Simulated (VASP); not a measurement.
Write the native input for VASP 6.6.1 that does the following.

| Item | Value |
| --- | --- |
| Task | single point |
| Functional | PBE |
| Dispersion | D3(BJ) |
| Potentials or basis | VASP PAW PBE potentials, release 64 (Zr_sv) |
| Cutoff | 400 eV |
| k mesh | 6 × 6 × 1 |
| Occupations | gaussian, width 0.1 eV |
| Spin | no spin polarisation |
| Dipole correction | yes |
| Further INCAR settings | ALGO = Normal; EDIFF = 1e-06; NBANDS = 32; NELMDL = -8 |

The structure of Zr lies in POSCAR:

```
Zr
1.0
    3.2320000000      0.0000000000      0.0000000000
   -1.6160000000      2.7989941000      0.0000000000
    0.0000000000      0.0000000000     21.7205000000
Zr
4
Direct
    0.3333333300      0.6666666700      0.3222761907
    0.6666666700      0.3333333300      0.4407587302
    0.3333333300      0.6666666700      0.5592412698
    0.6666666700      0.3333333300      0.6777238093
```

The input as run:

INCAR

```
PREC = Accurate ; ENCUT = 400
EDIFF = 1E-6 ; ISMEAR = 0
SIGMA = 0.1 ; LREAL = F
LASPH = T ; NELM = 120
ALGO = Normal ; ISIF = 2
LWAVE = F ; LCHARG = F
LDIPOL = T ; IDIPOL = 3
DIPOL = 0.5 0.5 0.500 ; GGA = PE
IVDW = 12 ; NBANDS = 32
GGA_COMPAT = F ; NELMDL = -8
```

KPOINTS

```
regular mesh
0
Gamma
  6 6 1
```

Potentials or basis: VASP PAW PBE potentials, release 64 (Zr_sv).

The run is started by

```bash
$ cat potpaw_PBE.64/Zr_sv/POTCAR > POTCAR
$ mpirun -np 1 vasp_std > vasp.out
```

Results of the run:

| Quantity | Value |
| --- | --- |
| Largest force | 0.528 eV/Å |
| Band gap on the k mesh | zero (bands 24 and 25 overlap by 1.25 eV) |
| Dispersion energy per atom | -0.395 eV |

Caveat: the k points lie up to 0.37 Å⁻¹ apart, too coarse for converged energies and pressures of a metal; three body term missing.

It took 91 s on 1 thread of Intel(R) Xeon(R) Processor (Emerald Rapids) (shared host), peak memory 0.26 GiB.
